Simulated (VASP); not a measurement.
Set up this calculation in VASP 6.6.1, as the native input.

| Item | Value |
| --- | --- |
| Task | single point |
| Functional | PBEsol |
| Potentials or basis | VASP PAW PBE potentials, release 64 (Ra_sv, Sb) |
| Cutoff | 520 eV |
| k mesh | 8 × 8 × 4 |
| Occupations | gaussian, width 0.05 eV |
| Spin | no spin polarisation |
| Dipole correction | no |
| Further INCAR settings | ALGO = Normal; EDIFF = 1e-07; NBANDS = 20 |

The structure of Ra2Sb lies in POSCAR:

```
Ra2Sb
1.0
    5.0563105437      0.0000000000      0.0000000000
   -2.5281552719      4.3788933803      0.0000000000
    0.0000000000      0.0000000000      8.4545387442
Ra Sb
2 1
Direct
    0.3333333333      0.6666666667      0.2244636518
    0.6666666667      0.3333333333      0.7755363482
    0.0000000000      0.0000000000      0.0000000000
```

One way to write it, as run:

INCAR

```
SYSTEM = Ra2Sb
PREC = Accurate
ENCUT = 520
EDIFF = 1E-7
ISMEAR = 0
SIGMA = 0.05
LREAL = .FALSE.
LASPH = .TRUE.
NELM = 100
ALGO = Normal
ISIF = 2
LWAVE = .FALSE.
LCHARG = .FALSE.
GGA = PS
NBANDS = 20
```

KPOINTS

```
Automatic mesh
0
G
  8 8 4
  0 0 0
```

Potentials or basis: VASP PAW PBE potentials, release 64 (Ra_sv, Sb).

The run is started by

```console
$ cat potpaw_PBE.64/Ra_sv/POTCAR potpaw_PBE.64/Sb/POTCAR > POTCAR
$ mpirun -np 1 vasp_std > vasp.out
```

It gave:

```
Pressure               : 0.0 GPa
Largest force          : 0.009 eV/Å
Band gap on the k mesh : zero (an odd number of electrons rules out a gap without spin polarisation)
```

Caveat: the PAW data sets were made with another functional, which shifts forces and pressure a little; spin-orbit coupling is left out, which moves the levels of the heavy elements.

It took 2.4 min on 1 thread of AMD EPYC 7R43 64-Core Processor (Zen 3), with other jobs on the host, peak memory 0.37 GiB.
